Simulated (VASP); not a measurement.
# Al5Co3Ni2 (P4/mmm) in VASP: single point with PBE

Aim: the single point of Al5Co3Ni2 with PBE.

Program: VASP 6.6.1. These are calculated values, not measurements. Logs are shortened: lines on timing, memory, paths and dates and some standing lists are left out, and cuts for length are marked.

### Step 1. The cell of the first run

It takes space group P4/mmm (No. 123, tetragonal). The conventional cell has a = 2.846 Å, b = 2.846 Å, c = 14.583 Å, α = 90.00°, β = 90.00°, γ = 90.00°. Within 3.3 Å of Al (site symmetry 4/mmm) lie 8 Ni at 2.51 Å and 6 Al at 2.85 to 2.98 Å. Within 3.3 Å of Al (site symmetry 4mm) lie 4 Co at 2.48 Å and 4 Ni at 2.49 Å and 6 Al at 2.85 to 2.98 Å. Within 3.3 Å of Al (site symmetry 4mm) lie 8 Co at 2.47 Å and 6 Al at 2.85 to 2.88 Å. Co (site symmetry 4mm) has 8 Al at 2.47 to 2.48 Å and 5 Co at 2.85 to 2.87 Å and 1 Ni at 2.92 Å within 3.3 Å. Co (site symmetry 4/mmm) has 8 Al at 2.47 Å and 6 Co at 2.85 to 2.87 Å within 3.3 Å. Within 3.3 Å of Ni (site symmetry 4mm) lie 8 Al at 2.49 to 2.51 Å and 5 Ni at 2.85 to 3.00 Å and 1 Co at 2.92 Å.

### Step 2. Single point, PBE

POSCAR

```
Al5Co3Ni2
1.0
    2.8455945577      0.0000000000      0.0000000000
    0.0000000000      2.8455945577      0.0000000000
    0.0000000000      0.0000000000     14.5829801439
Al Co Ni
5 3 2
Direct
    0.5000000000      0.5000000000      0.0000000000
    0.5000000000      0.5000000000      0.2040219354
    0.5000000000      0.5000000000      0.4014458161
    0.5000000000      0.5000000000      0.5985541839
    0.5000000000      0.5000000000      0.7959780646
    0.0000000000      0.0000000000      0.3030737440
    0.0000000000      0.0000000000      0.6969262560
    0.0000000000      0.0000000000      0.5000000000
    0.0000000000      0.0000000000      0.8970301483
    0.0000000000      0.0000000000      0.1029698517
```

INCAR.step1

```
PREC = Accurate
ENCUT = 520
EDIFF = 1E-6
ISMEAR = 0
SIGMA = 0.1
LREAL = False
LASPH = True
NELM = 60
ALGO = Fast
ISIF = 2
LWAVE = False
LCHARG = True
LMAXMIX = 4
GGA = PE
NBANDS = 42
```

KPOINTS.step1

```
Automatic mesh
0
Gamma
  14 14 4
```

INCAR.step2

```
PREC = Accurate
ENCUT = 520
EDIFF = 1E-6
ISMEAR = -5
SIGMA = 0.1
LREAL = False
LASPH = True
NELM = 60
ALGO = Fast
ISIF = 2
LWAVE = False
LCHARG = False
LMAXMIX = 4
GGA = PE
LORBIT = 11
NEDOS = 2001
ICHARG = 11
```

KPOINTS.step2

```
Automatic mesh
0
Gamma
  21 21 6
```

Potentials or basis: VASP PAW PBE potentials, release 64 (Al, Co, Ni).

Command:

```bash
$ cat potpaw_PBE.64/Al/POTCAR potpaw_PBE.64/Co/POTCAR potpaw_PBE.64/Ni/POTCAR > POTCAR
$ cp INCAR.step1 INCAR
$ cp KPOINTS.step1 KPOINTS
$ mpirun -np 1 vasp_std > vasp.out
$ cp INCAR.step2 INCAR
$ cp KPOINTS.step2 KPOINTS
$ mpirun -np 1 vasp_std > vasp.out
```

OUTCAR:

```text
PREC = Accurate
   ENCUT = 520
   EDIFF = 1E-6
   ISMEAR = -5
   LREAL = False
   LASPH = True
   NELM = 60
   ISIF = 2
   GGA = PE
   LORBIT = 11
   ICHARG = 11

 ion  position               nearest neighbor table
   1  0.500  0.500  0.000-   9 2.51  10 2.51   9 2.51  10 2.51   9 2.51  10 2.51   9 2.51  10 2.51
                             2 2.98   5 2.98
   2  0.500  0.500  0.204-   6 2.48   6 2.48   6 2.48   6 2.48  10 2.49  10 2.49  10 2.49  10 2.49
                             3 2.88   1 2.98
   3  0.500  0.500  0.401-   6 2.47   6 2.47   6 2.47   6 2.47   8 2.47   8 2.47   8 2.47   8 2.47
                             4 2.87   2 2.88
   4  0.500  0.500  0.599-   7 2.47   7 2.47   7 2.47   7 2.47   8 2.47   8 2.47   8 2.47   8 2.47
                             3 2.87   5 2.88
   5  0.500  0.500  0.796-   7 2.48   7 2.48   7 2.48   7 2.48   9 2.49   9 2.49   9 2.49   9 2.49
                             4 2.88   1 2.98
   6  0.000  0.000  0.303-   3 2.47   3 2.47   3 2.47   3 2.47   2 2.48   2 2.48   2 2.48   2 2.48
                             8 2.87  10 2.92
   7  0.000  0.000  0.697-   4 2.47   4 2.47   4 2.47   4 2.47   5 2.48   5 2.48   5 2.48   5 2.48
                             8 2.87   9 2.92
   8  0.000  0.000  0.500-   3 2.47   4 2.47   3 2.47   4 2.47   3 2.47   4 2.47   3 2.47   4 2.47
                             6 2.87   7 2.87
   9  0.000  0.000  0.897-   5 2.49   5 2.49   5 2.49   5 2.49   1 2.51   1 2.51   1 2.51   1 2.51
                             7 2.92  10 3.00
  10  0.000  0.000  0.103-   2 2.49   2 2.49   2 2.49   2 2.49   1 2.51   1 2.51   1 2.51   1 2.51
                             6 2.92   9 3.00

  LATTYP: Found a simple tetragonal cell.
 ALAT       =     2.8455945577
 C/A-ratio  =     5.1247568296

  Lattice vectors:

 A1 = (   2.8455945577,   0.0000000000,   0.0000000000)
 A2 = (   0.0000000000,   2.8455945577,   0.0000000000)
 A3 = (   0.0000000000,   0.0000000000,  14.5829801439)

Analysis of symmetry for initial positions (statically):
=====================================================================
 Subroutine PRICEL returns:
 Original cell was already a primitive cell.

 Routine SETGRP: Setting up the symmetry group for a
 simple tetragonal supercell.

 Subroutine GETGRP returns: Found 16 space group operations
 (whereof 16 operations were pure point group operations)
 out of a pool of 16 trial point group operations.

The static configuration has the point symmetry D_4h.

Analysis of symmetry for dynamics (positions and initial velocities):
=====================================================================
 Subroutine PRICEL returns:
 Original cell was already a primitive cell.

 Routine SETGRP: Setting up the symmetry group for a
 simple tetragonal supercell.

 Subroutine GETGRP returns: Found 16 space group operations
 (whereof 16 operations were pure point group operations)
 out of a pool of 16 trial point group operations.

The dynamic configuration has the point symmetry D_4h.

 Subroutine INISYM returns: Found 16 space group operations
 (whereof 16 operations are pure point group operations),
 and found     1 'primitive' translations

----------------------------------------------------------------------------------------

                                     Primitive cell

  volume of cell :     118.0843

  direct lattice vectors                    reciprocal lattice vectors
     2.845594558  0.000000000  0.000000000     0.351420408  0.000000000  0.000000000
     0.000000000  2.845594558  0.000000000     0.000000000  0.351420408  0.000000000
     0.000000000  0.000000000 14.582980144     0.000000000  0.000000000  0.068573089

  length of vectors
     2.845594558  2.845594558 14.582980144     0.351420408  0.351420408  0.068573089

  position of ions in fractional coordinates (direct lattice)
     0.500000000  0.500000000  0.000000000
     0.500000000  0.500000000  0.204021935
     0.500000000  0.500000000  0.401445816
     0.500000000  0.500000000  0.598554184
     0.500000000  0.500000000  0.795978065
     0.000000000  0.000000000  0.303073744
     0.000000000  0.000000000  0.696926256
     0.000000000  0.000000000  0.500000000
[... 29 lines left out ...]
     0.000000000  0.000000000  0.011428848     0.000000000  0.000000000  0.166666667

  Length of vectors
     0.016734305  0.016734305  0.011428848

  Shift w.r.t. Gamma in fractional coordinates (k-lattice)
     0.000000000  0.000000000  0.000000000

 TETIRR: Found   3963 inequivalent tetrahedra from    15876

 Subroutine IBZKPT returns following result:
 ===========================================

 Found    264 irreducible k-points:

 Following reciprocal coordinates:
            Coordinates               Weight
  0.000000  0.000000  0.000000      1.000000
  0.047619  0.000000  0.000000      4.000000
  0.095238  0.000000  0.000000      4.000000
  0.142857  0.000000  0.000000      4.000000
  0.190476  0.000000  0.000000      4.000000
  0.238095  0.000000  0.000000      4.000000
[... 16 lines left out ...]
  0.142857  0.095238  0.000000      8.000000
  0.190476  0.095238  0.000000      8.000000
 [... further k-points ...]
   k-points           NKPTS =    264   k-points in BZ     NKDIM =    264   number of bands    NBANDS=     37
   number of dos      NEDOS =   2001   number of ions     NIONS =     10
   total plane-waves  NPLWV =  62208
   dimension x,y,z NGX =    24 NGY =   24 NGZ =  108
   dimension x,y,z NGXF=    48 NGYF=   48 NGZF=  216
   ions per type =               5   3   2
   NGX,Y,Z   is equivalent  to a cutoff of  14.02, 14.02, 12.31 a.u.
   NGXF,Y,Z  is equivalent  to a cutoff of  28.04, 28.04, 24.62 a.u.
 SYSTEM =  unknown system
   PREC   = accura    normal or accurate (medium, high low for compatibility)
   ISTART =      0    job   : 0-new  1-cont  2-samecut
   ICHARG =     11    charge: 1-file 2-atom 10-const
   ISPIN  =      1    spin polarized calculation?
   LNONCOLLINEAR =      F non collinear calculations
   LSORBIT =      F    spin-orbit coupling
   LASPH  =      T    aspherical Exc in radial PAW
   ENCUT  =  520.0 eV  38.22 Ry    6.18 a.u.   5.29  5.29 27.11*2*pi/ulx,y,z
   NELM   =     60;   NELMIN=  2; NELMDL=  0     # of ELM steps
   EDIFF  = 0.1E-05   stopping-criterion for ELM
   LREAL  =      F    real-space projection
[... 7 lines left out ...]
   TEBEG  =    0.0;   TEEND  =   0.0 temperature during run
   PSTRESS=    0.0 pullay stress
   NELECT =      62.0000    total number of electrons
   NUPDOWN=      -1.0000    fix difference up-down
   EMIN   =  10.00;   EMAX   =-10.00  energy-range for DOS
   EFERMI =   0.00;   METHOD = LEGACY
   ISMEAR =    -5;   SIGMA  =   0.10  broadening in eV -4-tet -1-fermi 0-gaus
   EFERMI_NEDOS =   21; number of points for ismear=-14 and -15
   IALGO  =     68    algorithm
   IMIX   =      4    mixing-type and parameters
     AMIX     =   0.40;   BMIX     =  1.00
     AMIX_MAG =   1.60;   BMIX_MAG =  1.00
  volume/ion in A,a.u.               =      11.81        79.69
  Fermi-wavevector in a.u.,A,eV,Ry     =   1.320711  2.495783 23.732354  1.744279
  Thomas-Fermi vector in A             =   2.450518
   LORBIT       =     11    0 simple, 1 ext, 2 COOP (PROOUT), +10 PAW based schemes
   GGA     = PE    functional components
   LHFCALC =     F    Hartree Fock is set to
   AEXX    =    0.0000 exact exchange contribution
   IVDW    =     0    specifies the selected vdW correction
   LEPSILON=     F    determine dielectric tensor
   LRPA    =     F    only Hartree local field effects (RPA)
 non-spin polarized calculation
 RMM-DIIS sequential band-by-band and
 Fermi weights with tetrahedron method with Bloechl corrections
  energy-cutoff  :      520.00
  volume of cell :      118.08
 maximum number of plane-waves:      3218
 NGX is ok and might be reduce to    24

 number of electron      61.9999989 magnetization

 Free energy of the ion-electron system (eV)
  ---------------------------------------------------
  ext. energy  EPLUGINS =         0.00000000
  ---------------------------------------------------
  free energy    TOTEN  =       -56.99645599 eV

  energy without entropy =      -56.99645599  energy(sigma->0) =      -56.99645599

 E-fermi :  10.2291     XC(G=0): -12.1431

 val. band max:       10.2831514596   @ k =   0.3333   0.3333   0.5000
 cond. band min:      10.1845008112   @ k =   0.4286   0.3810   0.0000
 fundamental gap:     -0.0986506485
 Fermi energy:        10.2290726229

 k-point     1 :       0.0000    0.0000    0.0000
  band No.  band energies     occupation
      1      -0.7949      2.00000
      2      -0.0792      2.00000
      3      -0.0761      2.00000
      4       1.9650      2.00000
      5       1.9783      2.00000
      6       4.9119      2.00000
[... 949 lines left out ...]
     36      13.8028      0.00000
     37      13.8146      0.00000

 [... further k-points ...]

------------------------ aborting loop because EDIFF is reached ----------------------------------------

  FORCE on cell =-STRESS in cart. coord.  units (eV):
  Direction    XX          YY          ZZ          XY          YZ          ZX
  --------------------------------------------------------------------------------------
  -------------------------------------------------------------------------------------
  Total       -0.1071717     -0.1071717     -0.1712117      0.0000000      0.0000000     -0.0000000
  in kB       -1.4541143     -1.4541143     -2.3230136      0.0000000      0.0000000     -0.0000000
  external PRESSURE =      -1.7437474 kB  Pullay stress =       0.0000000 kB

 VOLUME and BASIS-vectors are now :
 -----------------------------------------------------------------------------
  energy-cutoff  :      520.00
  volume of cell :      118.08
      direct lattice vectors                 reciprocal lattice vectors
     2.845594558  0.000000000  0.000000000     0.351420408  0.000000000  0.000000000
     0.000000000  2.845594558  0.000000000     0.000000000  0.351420408  0.000000000
     0.000000000  0.000000000 14.582980144     0.000000000  0.000000000  0.068573089

 POSITION                                       TOTAL-FORCE (eV/Angst)
 -----------------------------------------------------------------------------------
      1.42280      1.42280      0.00000         0.000000      0.000000     -0.000000
      1.42280      1.42280      2.97525         0.000000     -0.000000     -0.007597
      1.42280      1.42280      5.85428        -0.000000      0.000000     -0.005578
      1.42280      1.42280      8.72870         0.000000     -0.000000      0.005578
      1.42280      1.42280     11.60773         0.000000      0.000000      0.007597
      0.00000      0.00000      4.41972         0.000000      0.000000      0.010218
      0.00000      0.00000     10.16326        -0.000000     -0.000000     -0.010218
      0.00000      0.00000      7.29149         0.000000      0.000000     -0.000000
      0.00000      0.00000     13.08137        -0.000000     -0.000000     -0.009792
      0.00000      0.00000      1.50161         0.000000     -0.000000      0.009792
 -----------------------------------------------------------------------------------
    total drift:                               -0.000000      0.000000      0.000000

  FREE ENERGIE OF THE ION-ELECTRON SYSTEM (eV)
  ---------------------------------------------------
  free  energy   TOTEN  =       -56.9964559872 eV

  energy  without entropy=      -56.9964559872  energy(sigma->0) =      -56.99645599

 total charge

# of ion       s       p       d       tot
------------------------------------------
    1        0.382   0.410   0.000   0.792
    2        0.389   0.418   0.000   0.807
    3        0.394   0.426   0.000   0.820
    4        0.394   0.426   0.000   0.820
    5        0.389   0.418   0.000   0.807
    6        0.433   0.501   7.500   8.434
    7        0.433   0.501   7.500   8.434
    8        0.433   0.502   7.504   8.439
    9        0.472   0.508   8.474   9.454
   10        0.472   0.508   8.474   9.454
--------------------------------------------------
tot          4.192   4.619  39.451  48.261
```

Wall time 36 min (1 thread of Intel Xeon 8259CL, shared host); peak memory 1 GiB.

Results:

- Valence electrons inside the program's atomic spheres: Al 0.79, 0.81, 0.82 (each value once); Co 8.43, 8.44 (each value once); Ni 9.45

Caveat: the run has no spin polarisation; tetrahedron occupations give inexact forces and stress in metals.
